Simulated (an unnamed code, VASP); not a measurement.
**One calculation of GaN, two programs**

```
Ga N
1.0
     0.00000    2.24895    2.34948
     2.24895    0.00000    2.34948
     2.24895    2.24895    0.00000
Ga N
1 1
Cartesian
  0.0000 0.0000 0.0000
  1.1245 1.1245 1.1747
```

Change from the starting cell: uniaxial_z strain +4.5%.

Alike in both runs: task single point; functional HSE06; k mesh 6 × 6 × 6; no spin polarisation.

|  | VASP | unnamed code |
| --- | --- | --- |
| version | VASP 6.6.1 | unnamed code |
| potentials or method | VASP PAW PBE potentials, release 64 (Ga_d, N) | plane waves, PAW |
| plane-wave cutoff (eV) | 520 | 420 |
| occupations | gaussian, width 0.01 eV | fixed |
| valence electrons in the cell | 18 | 18 |

|  | VASP | unnamed code | unnamed code less VASP |
| --- | --- | --- | --- |
| gap on the k mesh at the Fermi level (eV) | 2.61 | 2.60 | -0.012 |
| pressure (GPa) | -8.1 | -8.1 | +0.02 |
| traceless stress, the component that is largest in VASP (GPa) | -4.41 | -4.40 | +0.019 |

The unnamed code's warnings: stress exchange threshold loose, stress scf threshold loose.

Run times:

|  | VASP | unnamed code |
| --- | --- | --- |
| wall time | not given | 9.3 s |
| run on | 1 core | 4 threads |
| processor | Intel Xeon 8259CL | not recorded |
| launch command | `mpirun -np 1 vasp_std > vasp.out` | `dft run input.yaml --threads 4 --pin off --max-ram 3686MiB --backend cpu --events-out ev --progress --plain --runs-dir out` |

Each time is that of a single run on a host shared with other jobs, which can slow it. A time includes anything else that the run computed. The unnamed code was a development build.
